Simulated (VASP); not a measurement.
Wanted: the native input for a VASP 6.6.1 run.

```
Task                   : single point
Functional             : LDA
Potentials or basis    : VASP PAW LDA potentials, release 64 (N)
Cutoff                 : 520 eV
k mesh                 : 15 × 15 × 8
Occupations            : gaussian, width 0.15 eV
Spin                   : no spin polarisation
Dipole correction      : no
Further INCAR settings : ALGO = Normal; EDIFF = 1e-07; NBANDS = 12
```

The structure of N lies in POSCAR:

```
N
1.0
    3.3386815177      0.0000000000      0.0000000000
   -1.6693407588      2.8913830094      0.0000000000
    0.0000000000      0.0000000000      6.1256000000
N
2
Direct
    0.3333333333      0.6666666667      0.2500000000
    0.6666666667      0.3333333333      0.7500000000
```

This cell differs from its parent crystal: strain -0.080 along x and y, +0.040 along z.

These files were run (other wordings do the same):

INCAR

```
PREC = Accurate ; ENCUT = 520
EDIFF = 1E-7 ; ISMEAR = 0
SIGMA = 0.15 ; LREAL = False
LASPH = True ; NELM = 60
ALGO = Normal ; ISIF = 2
LWAVE = False ; LCHARG = False
NBANDS = 12
```

KPOINTS

```
regular mesh
0
Gamma
  15 15 8
```

Potentials or basis: VASP PAW LDA potentials, release 64 (N).

Run with:

```bash
$ cat potpaw_LDA.64/N/POTCAR > POTCAR
$ mpirun -np 1 vasp_std > vasp.out
```

It gave:

The pressure is -11.3 GPa. The band gap on the k mesh is zero (bands 5 and 6 overlap by 1.13 eV).

Caveat: the cell differs from its parent crystal (strain -0.080 along x and y, +0.040 along z); the cell stands under tension; the nearest neighbours stand farther apart than a usual bond.

It took 38 s on 1 thread of Intel(R) Xeon(R) Platinum 8488C (Sapphire Rapids) (shared host), peak memory 0.2 GiB.
